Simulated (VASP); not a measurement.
Runs of VASP 6.6.1 on Ba. The structure is that of space group R-3m (No. 166), or close to it. The cells are those of the table. 

```tsv
cell	further INCAR settings	gap on the mesh (eV)	pressure (GPa)
a = 4.190 Å, angles 105.7°, 1 atom	ALGO = Fast; EDIFF = 1e-07; NBANDS = 11	none	0.1
a = 4.007 Å, angles 95.9°, 1 atom	ALGO = Fast; EDIFF = 1e-06; NBANDS = 11	none	-0.1
a = 4.518 Å, angles 112.1°, 1 atom	ALGO = Fast; EDIFF = 1e-06; NBANDS = 11	none	(a)
a = 4.421 Å, angles 110.7°, 1 atom	ALGO = Fast; EDIFF = 1e-06; NBANDS = 11	none	0.1
```

Alike in all rows: task single point; level PBE; potentials or basis VASP PAW PBE potentials, release 64 (Ba_sv); no spin polarisation; k mesh 18 × 18 × 18; cutoff (eV) 520; smearing gaussian 0.15 eV.

Q: Estimate the missing entries.

A: (a) 0.2.

Caveats: spin-orbit coupling is left out, which moves the levels of the heavy elements.

A k mesh can miss the band edges, and the runs leave out spin-orbit coupling on Ba.

A gap of «none» marks levels without a gap at the run's occupations.

Run times: 4 timed runs behind this (PBE single point) needed 1.7 to 2.5 min of wall time each, on one MPI rank of Intel Xeon 6975P-C (Granite Rapids). Launch command: `mpirun -np 1 vasp_std > vasp.out`. The hosts were shared with other jobs, which can slow a run.
